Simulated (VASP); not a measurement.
# ZnAu (Pm-3m) in VASP: further runs

Aim: see how the results for ZnAu move with the level of theory and the settings. Levels: r2SCAN+U, r2SCAN+D3(BJ)+U, r2SCAN. Tasks: relaxation of cell and atoms, single point.

Everything below comes from runs of VASP 6.6.1. Logs are shortened: lines on timing, memory, paths and dates and some standing lists are left out, and cuts for length are marked.

**1. The cell of the first run**

Symmetry: Pm-3m, No. 221, cubic system. Conventional cell: a = 3.166 Å, b = 3.166 Å, c = 3.166 Å, α = 90.00°, β = 90.00°, γ = 90.00°. Au (site symmetry m-3m) has 8 Zn at 2.74 Å and 6 Au at 3.17 Å within 3.6 Å. Zn (site symmetry m-3m) has 8 Au at 2.74 Å and 6 Zn at 3.17 Å within 3.6 Å.

**2. Relaxation of cell and atoms, r2SCAN+U**

Contents of POSCAR:

```
ZnAu
1.0
    3.1662052700      0.0000000000      0.0000000000
    0.0000000000      3.1662052700      0.0000000000
    0.0000000000      0.0000000000      3.1662052700
Au Zn
1 1
Direct
    0.0000000000      0.0000000000      0.0000000000
    0.5000000000      0.5000000000      0.5000000000
```

Contents of INCAR.step1:

```
ALGO = Normal
EDIFF = 1E-5
EDIFFG = -0.005
ENCUT = 550
GGA = PE
GGA_COMPAT = F
IBRION = 2
ISIF = 3
ISMEAR = 1
LASPH = T
LCHARG = F
LDAU = T
LDAUJ = 0 0
LDAUL = 2 -1
LDAUTYPE = 2
LDAUU = 6 0
LMAXMIX = 4
LREAL = F
LWAVE = T
NELM = 200
NELMIN = 4
NSW = 100
PREC = Accurate
SIGMA = 0.1
```

Contents of INCAR.step2:

```
ALGO = Normal
EDIFF = 1E-7
EDIFFG = -0.01
ENCUT = 550
GGA_COMPAT = F
IBRION = 2
ISIF = 3
ISMEAR = 1
ISTART = 1
LASPH = T
LCHARG = F
LDAU = T
LDAUJ = 0 0
LDAUL = 2 -1
LDAUPRINT = 1
LDAUTYPE = 2
LDAUU = 6 0
LMAXMIX = 4
LMIXTAU = T
LREAL = F
LWAVE = F
METAGGA = R2SCAN
NELM = 200
NELMIN = 4
NSW = 60
PREC = Accurate
SIGMA = 0.1
```

Contents of KPOINTS:

```
k-points
0
Gamma
  6 6 6
```

Potentials or basis: VASP PAW PBE potentials, release 64 (Au, Zn).

Launch:

```console
> cat potpaw_PBE.64/Au/POTCAR potpaw_PBE.64/Zn/POTCAR > POTCAR
> cp INCAR.step1 INCAR
> mpirun -np 1 vasp_std > vasp.out
> cp INCAR.step2 INCAR
> mpirun -np 1 vasp_std > vasp.out
```

OUTCAR:

```text
EDIFF = 1E-7
   EDIFFG = -0.01
   ENCUT = 550
   IBRION = 2
   ISIF = 3
   ISMEAR = 1
   ISTART = 1
   LASPH = T
   LREAL = F
   METAGGA = R2SCAN
   NELM = 200
   NELMIN = 4
   NSW = 60
   PREC = Accurate

 ion  position               nearest neighbor table
   1  0.000  0.000  0.000-   2 2.74   2 2.74   2 2.74   2 2.74   2 2.74   2 2.74   2 2.74   2 2.74

   2  0.500  0.500  0.500-   1 2.74   1 2.74   1 2.74   1 2.74   1 2.74   1 2.74   1 2.74   1 2.74

  LATTYP: Found a simple cubic cell.
 ALAT       =     3.1662052700

  Lattice vectors:

 A1 = (   3.1662052700,   0.0000000000,   0.0000000000)
 A2 = (   0.0000000000,   3.1662052700,   0.0000000000)
 A3 = (   0.0000000000,   0.0000000000,   3.1662052700)

Analysis of symmetry for initial positions (statically):
=====================================================================
 Subroutine PRICEL returns:
 Original cell was already a primitive cell.

 Routine SETGRP: Setting up the symmetry group for a
 simple cubic supercell.

 Subroutine GETGRP returns: Found 48 space group operations
 (whereof 48 operations were pure point group operations)
 out of a pool of 48 trial point group operations.

The static configuration has the point symmetry O_h .

Analysis of symmetry for dynamics (positions and initial velocities):
=====================================================================
 Subroutine PRICEL returns:
 Original cell was already a primitive cell.

 Routine SETGRP: Setting up the symmetry group for a
 simple cubic supercell.

 Subroutine GETGRP returns: Found 48 space group operations
 (whereof 48 operations were pure point group operations)
 out of a pool of 48 trial point group operations.

The dynamic configuration has the point symmetry O_h .

 Subroutine INISYM returns: Found 48 space group operations
 (whereof 48 operations are pure point group operations),
 and found     1 'primitive' translations

----------------------------------------------------------------------------------------

                                     Primitive cell

  volume of cell :      31.7408

  direct lattice vectors                    reciprocal lattice vectors
     3.166205270  0.000000000  0.000000000     0.315835492  0.000000000  0.000000000
     0.000000000  3.166205270  0.000000000     0.000000000  0.315835492  0.000000000
     0.000000000  0.000000000  3.166205270     0.000000000  0.000000000  0.315835492

  length of vectors
     3.166205270  3.166205270  3.166205270     0.315835492  0.315835492  0.315835492

  position of ions in fractional coordinates (direct lattice)
     0.000000000  0.000000000  0.000000000
     0.500000000  0.500000000  0.500000000

  ion indices of the primitive-cell ions
   primitive index   ion index
                 1           1
                 2           2

----------------------------------------------------------------------------------------

 KPOINTS: k-points

Automatic generation of k-mesh.
 Grid dimensions read from file:
 generate k-points for:    6    6    6

 Generating k-lattice:

  Cartesian coordinates                     Fractional coordinates (reciprocal lattice)
     0.052639249  0.000000000  0.000000000     0.166666667  0.000000000  0.000000000
     0.000000000  0.052639249  0.000000000     0.000000000  0.166666667  0.000000000
     0.000000000  0.000000000  0.052639249     0.000000000  0.000000000  0.166666667

  Length of vectors
     0.052639249  0.052639249  0.052639249

  Shift w.r.t. Gamma in fractional coordinates (k-lattice)
     0.000000000  0.000000000  0.000000000

 Subroutine IBZKPT returns following result:
 ===========================================

 Found     20 irreducible k-points:

 Following reciprocal coordinates:
            Coordinates               Weight
  0.000000  0.000000  0.000000      1.000000
  0.166667  0.000000  0.000000      6.000000
  0.333333  0.000000  0.000000      6.000000
  0.500000  0.000000  0.000000      3.000000
  0.166667  0.166667  0.000000     12.000000
  0.333333  0.166667  0.000000     24.000000
[... 12 lines left out ...]
  0.500000  0.500000  0.333333      6.000000
  0.500000  0.500000  0.500000      1.000000
   k-points           NKPTS =     20   k-points in BZ     NKDIM =     20   number of bands    NBANDS=     15
   number of dos      NEDOS =    301   number of ions     NIONS =      2
   total plane-waves  NPLWV =  13824
   dimension x,y,z NGX =    24 NGY =   24 NGZ =   24
   dimension x,y,z NGXF=    48 NGYF=   48 NGZF=   48
   ions per type =               1   1
   NGX,Y,Z   is equivalent  to a cutoff of  12.60, 12.60, 12.60 a.u.
   NGXF,Y,Z  is equivalent  to a cutoff of  25.20, 25.20, 25.20 a.u.
 SYSTEM =  unknown system
   PREC   = accura    normal or accurate (medium, high low for compatibility)
   ISTART =      1    job   : 0-new  1-cont  2-samecut
   ICHARG =      0    charge: 1-file 2-atom 10-const
   ISPIN  =      1    spin polarized calculation?
   LNONCOLLINEAR =      F non collinear calculations
   LSORBIT =      F    spin-orbit coupling
   LASPH  =      T    aspherical Exc in radial PAW
   ENCUT  =  550.0 eV  40.42 Ry    6.36 a.u.   6.05  6.05  6.05*2*pi/ulx,y,z
   NELM   =    200;   NELMIN=  4; NELMDL=  0     # of ELM steps
   EDIFF  = 0.1E-06   stopping-criterion for ELM
   LREAL  =      F    real-space projection
   EDIFFG = -.1E-01   stopping-criterion for IOM
   NSW    =     60    number of steps for IOM
   IBRION =      2    ionic relax: 0-MD 1-quasi-New 2-CG
   NFREE  =      1    steps in history (QN), initial steepest desc. (CG)
   ISIF   =      3    stress and relaxation
   ISYM   =      2    0-nonsym 1-usesym 2-fastsym
   POTIM  = 0.5000    time-step for ionic-motion
   TEBEG  =    0.0;   TEEND  =   0.0 temperature during run
   PSTRESS=    0.0 pullay stress
   NELECT =      23.0000    total number of electrons
   NUPDOWN=      -1.0000    fix difference up-down
   EMIN   =  10.00;   EMAX   =-10.00  energy-range for DOS
   EFERMI =   0.00;   METHOD = LEGACY
   ISMEAR =     1;   SIGMA  =   0.10  broadening in eV -4-tet -1-fermi 0-gaus
   EFERMI_NEDOS =   21; number of points for ismear=-14 and -15
   IALGO  =     38    algorithm
   IMIX   =      4    mixing-type and parameters
     AMIX     =   0.40;   BMIX     =  1.00
     AMIX_MAG =   1.60;   BMIX_MAG =  1.00
  volume/ion in A,a.u.               =      15.87       107.10
  Fermi-wavevector in a.u.,A,eV,Ry     =   1.470432  2.778714 29.418126  2.162171
  Thomas-Fermi vector in A             =   2.585690
   LORBIT       =      0    0 simple, 1 ext, 2 COOP (PROOUT), +10 PAW based schemes
 LDA+U is selected, type is set to LDAUTYPE =  2
   angular momentum for each species LDAUL =     2   -1
   U (eV)           for each species LDAUU =   6.0  0.0
   J (eV)           for each species LDAUJ =   0.0  0.0
   METAGGA = R2SCAN    functional components
   LHFCALC =     F    Hartree Fock is set to
   AEXX    =    0.0000 exact exchange contribution
   IVDW    =     0    specifies the selected vdW correction
   LEPSILON=     F    determine dielectric tensor
   LRPA    =     F    only Hartree local field effects (RPA)
 conjugate gradient relaxation of ions
 non-spin polarized calculation
 Methfessel and Paxton  Order N= 1 SIGMA  =   0.10
  energy-cutoff  :      550.00
  volume of cell :       31.74
 maximum number of plane-waves:       952
   NGX = 13   NGY = 13   NGZ = 13

--------------------------------------- Ionic step        1  -------------------------------------------

 number of electron      23.0000024 magnetization

 Free energy of the ion-electron system (eV)
  ---------------------------------------------------
  ext. energy  EPLUGINS =         0.00000000
  ---------------------------------------------------
  free energy    TOTEN  =       -56.95967998 eV

  energy without entropy =      -56.95571627  energy(sigma->0) =      -56.95835875

------------------------ aborting loop because EDIFF is reached ----------------------------------------

  FORCE on cell =-STRESS in cart. coord.  units (eV):
  Direction    XX          YY          ZZ          XY          YZ          ZX
  --------------------------------------------------------------------------------------
  -------------------------------------------------------------------------------------
  Total       -0.5324239     -0.5324239     -0.5324239      0.0000000     -0.0000000      0.0000000
  in kB      -26.8751515    -26.8751515    -26.8751515      0.0000000     -0.0000000      0.0000000
  external PRESSURE =     -26.8751515 kB  Pullay stress =       0.0000000 kB

 VOLUME and BASIS-vectors are now :
 -----------------------------------------------------------------------------
  energy-cutoff  :      550.00
  volume of cell :       31.74
      direct lattice vectors                 reciprocal lattice vectors
     3.166205270  0.000000000  0.000000000     0.315835492  0.000000000  0.000000000
     0.000000000  3.166205270  0.000000000     0.000000000  0.315835492  0.000000000
     0.000000000  0.000000000  3.166205270     0.000000000  0.000000000  0.315835492
[... 73 lines left out ...]
 POSITION                                       TOTAL-FORCE (eV/Angst)
 -----------------------------------------------------------------------------------
      0.00000      0.00000      0.00000         0.000000      0.000000      0.000000
      1.57064      1.57064      1.57064        -0.000000     -0.000000      0.000000
 -----------------------------------------------------------------------------------
    total drift:                                0.000000      0.000000     -0.000000

  FREE ENERGIE OF THE ION-ELECTRON SYSTEM (eV)
  ---------------------------------------------------
  free  energy   TOTEN  =       -56.9662348274 eV

  energy  without entropy=      -56.9625527985  energy(sigma->0) =      -56.96500748

atom =   1  type =  1  l = 2

 onsite density matrix

spin component  1

  0.8980  0.0000  0.0000  0.0000  0.0000
  0.0000  0.8980  0.0000  0.0000  0.0000
  0.0000  0.0000  0.9186  0.0000  0.0000
  0.0000  0.0000  0.0000  0.8980 -0.0000
  0.0000  0.0000  0.0000 -0.0000  0.9186

spin component  2

  0.8980  0.0000  0.0000  0.0000  0.0000
  0.0000  0.8980  0.0000  0.0000  0.0000
  0.0000  0.0000  0.9186  0.0000  0.0000
  0.0000  0.0000  0.0000  0.8980 -0.0000
  0.0000  0.0000  0.0000 -0.0000  0.9186

 occupancies and eigenvectors

  o =  0.8980  v =  1.0000  0.0000  0.0000  0.0000  0.0000  0.0000  0.0000  0.0000  0.0000  0.0000      0.0000  0.0000  0.0000  0.0000  0.0000  0.0000  0.0000  0.0000  0.0000  0.0000
  o =  0.8980  v =  0.0000  0.0000  0.0000  0.0000  0.0000  1.0000  0.0000  0.0000  0.0000  0.0000      0.0000  0.0000  0.0000  0.0000  0.0000  0.0000  0.0000  0.0000  0.0000  0.0000
  o =  0.8980  v =  0.0000 -0.5376  0.0000  0.8432 -0.0000  0.0000  0.0000  0.0000  0.0000  0.0000      0.0000  0.0000  0.0000  0.0000  0.0000  0.0000  0.0000  0.0000  0.0000  0.0000
  o =  0.8980  v =  0.0000  0.0000  0.0000  0.0000  0.0000  0.0000 -0.5376  0.0000  0.8432 -0.0000      0.0000  0.0000  0.0000  0.0000  0.0000  0.0000  0.0000  0.0000  0.0000  0.0000
  o =  0.8980  v =  0.0000  0.0000  0.0000  0.0000  0.0000  0.0000  0.8432  0.0000  0.5376 -0.0000      0.0000  0.0000  0.0000  0.0000  0.0000  0.0000  0.0000  0.0000  0.0000  0.0000
  o =  0.8980  v =  0.0000  0.8432  0.0000  0.5376 -0.0000  0.0000  0.0000  0.0000  0.0000  0.0000      0.0000  0.0000  0.0000  0.0000  0.0000  0.0000  0.0000  0.0000  0.0000  0.0000
  o =  0.9186  v =  0.0000  0.0000  0.0000  0.0000  0.0000  0.0000 -0.0000  0.9990 -0.0000 -0.0444      0.0000  0.0000  0.0000  0.0000  0.0000  0.0000  0.0000  0.0000  0.0000  0.0000
  o =  0.9186  v =  0.0000 -0.0000  0.9990 -0.0000 -0.0444  0.0000  0.0000  0.0000  0.0000  0.0000      0.0000  0.0000  0.0000  0.0000  0.0000  0.0000  0.0000  0.0000  0.0000  0.0000
  o =  0.9186  v =  0.0000  0.0000  0.0000  0.0000  0.0000  0.0000  0.0000 -0.0444 -0.0000 -0.9990      0.0000  0.0000  0.0000  0.0000  0.0000  0.0000  0.0000  0.0000  0.0000  0.0000
  o =  0.9186  v =  0.0000  0.0000 -0.0444 -0.0000 -0.9990  0.0000  0.0000  0.0000  0.0000  0.0000      0.0000  0.0000  0.0000  0.0000  0.0000  0.0000  0.0000  0.0000  0.0000  0.0000

--------------------------------------- Ionic step        4  -------------------------------------------

 number of electron      22.9999993 magnetization

 Free energy of the ion-electron system (eV)
  ---------------------------------------------------
  ext. energy  EPLUGINS =         0.00000000
  ---------------------------------------------------
  free energy    TOTEN  =       -56.96622251 eV

  energy without entropy =      -56.96253912  energy(sigma->0) =      -56.96499472

 E-fermi :   6.8292     XC(G=0): -13.3294

 val. band max:        6.2595178234   @ k =   0.5000   0.5000   0.1667
 cond. band min:       6.8442378670   @ k =   0.3333   0.1667   0.1667
 fundamental gap:      0.5847200435
 Fermi energy:         6.8291536907

 k-point     1 :       0.0000    0.0000    0.0000
  band No.  band energies     occupation
      1      -3.9393      2.00000
      2      -2.1836      2.00000
      3      -2.1836      2.00000
      4      -1.1835      2.00000
      5      -1.1835      2.00000
      6      -1.1835      2.00000
      7      -0.0045      2.00000
      8      -0.0045      2.00000
      9       1.4384      2.00000
     10       1.4384      2.00000
     11       1.4384      2.00000
     12      12.3436      0.00000
     13      12.3436      0.00000
     14      12.3436      0.00000
     15      16.5312      0.00000
[... 362 lines left out ...]
 POSITION                                       TOTAL-FORCE (eV/Angst)
 -----------------------------------------------------------------------------------
      0.00000      0.00000      0.00000         0.000000      0.000000      0.000000
      1.57137      1.57137      1.57137        -0.000000     -0.000000      0.000000
 -----------------------------------------------------------------------------------
    total drift:                                0.000000      0.000000     -0.000000

  FREE ENERGIE OF THE ION-ELECTRON SYSTEM (eV)
  ---------------------------------------------------
  free  energy   TOTEN  =       -56.9662225142 eV

  energy  without entropy=      -56.9625391235  energy(sigma->0) =      -56.96499472

 reached required accuracy - stopping structural energy minimisation
```

Wall time 2.3 min (1 thread of Intel Xeon 8481C, shared host); peak memory 0.16 GiB.

What came out:

```yaml
Free_energy: -56.9662 eV
Relaxed_volume: 15.52 Å³/atom
Relaxed_cell: a = 3.143 Å, b = 3.143 Å, c = 3.143 Å, α = 90.00°, β = 90.00°, γ = 90.00°
Space_group_after_relaxing_to_0.1_Å: Pm-3m (No. 221)
Energy_gained_by_relaxing: 3.3 meV/atom
Ionic_steps: 4
Pressure_after_relaxing: 0.0 GPa
Band_gap_on_the_k_mesh: zero (an odd number of electrons rules out a gap without spin polarisation)
```

Step by step:
```csv
step,energy change (eV),largest force (eV/Å),pressure (GPa),volume (Å³)
1,0.0000,0.0000,-2.69,31.74
2,-0.0036,0.0000,2.15,30.53
3,-0.0066,0.0000,0.17,31.00
4,-0.0065,0.0000,-0.02,31.04
```

Final structure:
```cif
data_structure
_symmetry_space_group_name_H-M 'P 1'
_symmetry_Int_Tables_number 1
_cell_length_a 3.1427
_cell_length_b 3.1427
_cell_length_c 3.1427
_cell_angle_alpha 90.000
_cell_angle_beta 90.000
_cell_angle_gamma 90.000
_cell_volume 31.04
loop_
_atom_site_label
_atom_site_type_symbol
_atom_site_fract_x
_atom_site_fract_y
_atom_site_fract_z
_atom_site_occupancy
Au1 Au 0.00000 0.00000 0.00000 1
Zn1 Zn 0.50000 0.50000 0.50000 1
```

Eigenvalues of the final occupation matrices:
| site | spin | trace | eigenvalues |
| --- | --- | --- | --- |
| site 1 d | 1 | 4.53 | 0.90 0.90 0.90 0.92 0.92 |
| site 1 d | 2 | 4.53 | 0.90 0.90 0.90 0.92 0.92 |

Caveat: the PAW data sets were made with another functional, which shifts forces and pressure a little; spin-orbit coupling is left out, which moves the levels of the heavy elements; U without spin polarisation on a metal has little footing; the U is typed as a test and isn't derived for this compound.

**3. Relaxation of cell and atoms, r2SCAN+D3(BJ)+U**

POSCAR is that of step 2.

Contents of INCAR.step1:

```
  PREC = Accurate
  ENCUT = 550
  ISMEAR = -1
  SIGMA = 0.1
  LREAL = F
  LASPH = T
  NELM = 200
  LMAXMIX = 4
  LDAU = T
  LDAUTYPE = 2
  LDAUL = 2 -1
  LDAUU = 2 0
  LDAUJ = 0 0
  GGA = PE
  ALGO = Normal
  EDIFF = 1E-5
  LWAVE = T
  LCHARG = F
  GGA_COMPAT = F
  IBRION = 2
  ISIF = 3
  EDIFFG = -0.005
  NELMIN = 4
  NSW = 100
```

Contents of INCAR.step2:

```
  PREC = Accurate
  ENCUT = 550
  EDIFF = 1E-7
  ISMEAR = -1
  SIGMA = 0.1
  LREAL = F
  LASPH = T
  NELM = 200
  ALGO = Normal
  ISIF = 3
  LWAVE = F
  LCHARG = F
  LMAXMIX = 4
  LDAU = T
  LDAUTYPE = 2
  LDAUL = 2 -1
  LDAUU = 2 0
  LDAUJ = 0 0
  LDAUPRINT = 1
  METAGGA = R2SCAN
  LMIXTAU = T
  IVDW = 12
  VDW_S6 = 1.0
  VDW_S8 = 0.78981345
  VDW_A1 = 0.49484001
  VDW_A2 = 5.73083694
  IBRION = 2
  NSW = 60
  EDIFFG = -0.01
  ISTART = 1
  GGA_COMPAT = F
  NELMIN = 4
```

Contents of KPOINTS:

```
Automatic mesh
0
Gamma
  6 6 6
```

Potentials or basis: VASP PAW PBE potentials, release 64 (Au, Zn).

Launch:

```console
> cat potpaw_PBE.64/Au/POTCAR potpaw_PBE.64/Zn/POTCAR > POTCAR
> cp INCAR.step1 INCAR
> mpirun -np 1 vasp_std > vasp.out
> cp INCAR.step2 INCAR
> mpirun -np 1 vasp_std > vasp.out
```

Run time: 3.8 min. Hardware: 1 thread of Intel Xeon 8481C, shared host; peak memory 0.17 GiB.

It converged, with:

```yaml
Free_energy: -59.3749 eV
Relaxed_volume: 15.29 Å³/atom
Relaxed_cell: a = 3.127 Å, b = 3.127 Å, c = 3.127 Å, α = 90.00°, β = 90.00°, γ = 90.00°
Space_group_after_relaxing_to_0.1_Å: Pm-3m (No. 221)
Energy_gained_by_relaxing: 9.4 meV/atom
Ionic_steps: 4
Pressure_after_relaxing: 0.0 GPa
Band_gap_on_the_k_mesh: zero (an odd number of electrons rules out a gap without spin polarisation)
Dispersion_energy_per_atom: -0.264 eV
```

Step by step:
```tsv
step	energy change (eV)	largest force (eV/Å)	pressure (GPa)	volume (Å³)
1	0.0000	0.0000	-4.74	31.74
2	-0.0056	0.0000	4.88	29.63
3	-0.0188	0.0000	0.18	30.55
4	-0.0187	0.0000	-0.02	30.59
```

Final structure:
```
Au Zn
1.0
     3.12732    0.00000    0.00000
     0.00000    3.12732    0.00000
     0.00000    0.00000    3.12732
Au Zn
1 1
Direct
  0.00000 0.00000 0.00000
  0.50000 0.50000 0.50000
```

Levels at points of the mesh, in eV from the Fermi level:
| k point | band 9 | band 10 | band 11 | band 12 | band 13 | band 14 |
| --- | --- | --- | --- | --- | --- | --- |
| (0.00, 0.00, 0.00) | -4.51 | -4.51 | -4.51 | 5.34 | 5.34 | 5.34 |
| (0.50, 0.00, 0.00) | -5.77 | -5.68 | -4.71 | -2.93 | 10.83 | 11.73 |
| (0.50, 0.50, 0.00) | -4.83 | -3.98 | -2.08 | -2.08 | 0.87 | 2.65 |
| (0.50, 0.50, 0.50) | -3.92 | -3.92 | 1.81 | 3.96 | 3.96 | 3.96 |

Eigenvalues of the final occupation matrices:
```
    site  spin  trace               eigenvalues
site 1 d     1   4.43  0.88 0.88 0.88 0.90 0.90
site 1 d     2   4.43  0.88 0.88 0.88 0.90 0.90
```

Caveat: the PAW data sets were made with another functional, which shifts forces and pressure a little; spin-orbit coupling is left out, which moves the levels of the heavy elements; U without spin polarisation on a metal has little footing; the U is typed as a test and isn't derived for this compound.

(Part 1 of 2 ends here.)

The gap in the log of VASP goes by the Fermi energy; the results here count the filled bands.